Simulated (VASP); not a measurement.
Set up this calculation in VASP 6.6.1, as the native input.

* Task: single point
* Functional: PBE
* Dispersion: D3(BJ)
* Potentials or basis: VASP PAW PBE potentials, release 64 (Se, Mo_sv)
* Cutoff: 400 eV
* k mesh: 9 × 9 × 1
* Occupations: gaussian, width 0.02 eV
* Spin: no spin polarisation
* Dipole correction: yes
* Further INCAR settings: ALGO = Normal; EDIFF = 1e-06; NBANDS = 20; NELMDL = -8

The structure of MoSe2 lies in POSCAR:

```
MoSe2
1.0
    3.2380000000      0.0000000000      0.0000000000
   -1.6190000000      2.8041902575      0.0000000000
    0.0000000000      0.0000000000     32.6832869434
Se Mo
2 1
Direct
    0.3333333333      0.6666666667      0.4505137511
    0.3333333333      0.6666666667      0.5494634071
    0.0000000000      0.0000000000      0.4999876807
```

One way to write it, as run:

INCAR

```
SYSTEM = MoSe2
PREC     = Accurate       ! precision mode
ENCUT    = 400            ! plane-wave cutoff, eV
EDIFF    = 1E-6           ! SCF threshold, eV
ISMEAR   = 0              ! smearing method
SIGMA    = 0.02           ! smearing width, eV
LREAL    = .False.        ! projectors in reciprocal space
LASPH    = .True.         ! aspherical terms in the spheres
NELM     = 120            ! most SCF steps
ALGO     = Normal         ! electronic algorithm
ISIF     = 2              ! what is computed and relaxed
LWAVE    = .False.        ! write WAVECAR
LCHARG   = .False.        ! write CHGCAR
LDIPOL   = .True.       
IDIPOL   = 3            
DIPOL    = 0.5 0.5 0.500
GGA      = PE             ! functional
IVDW     = 12             ! dispersion correction
NBANDS   = 20             ! bands
GGA_COMPAT= .False.      
NELMDL   = -8
```

KPOINTS

```
regular mesh
0
Gamma
  9 9 1
  0 0 0
```

Potentials or basis: VASP PAW PBE potentials, release 64 (Se, Mo_sv).

Launch:

```sh
$ cat potpaw_PBE.64/Se/POTCAR potpaw_PBE.64/Mo_sv/POTCAR > POTCAR
$ mpirun -np 1 vasp_std > vasp.out
```

It gave:

- Largest force: 1.407 eV/Å
- Band gap on the k mesh: 1.60 eV
- Dispersion energy per atom: -0.362 eV

Run time: 59 s on 1 thread of AMD EPYC 9R45 96-Core Processor (Zen 5), on a shared host, peak memory 0.32 GiB.
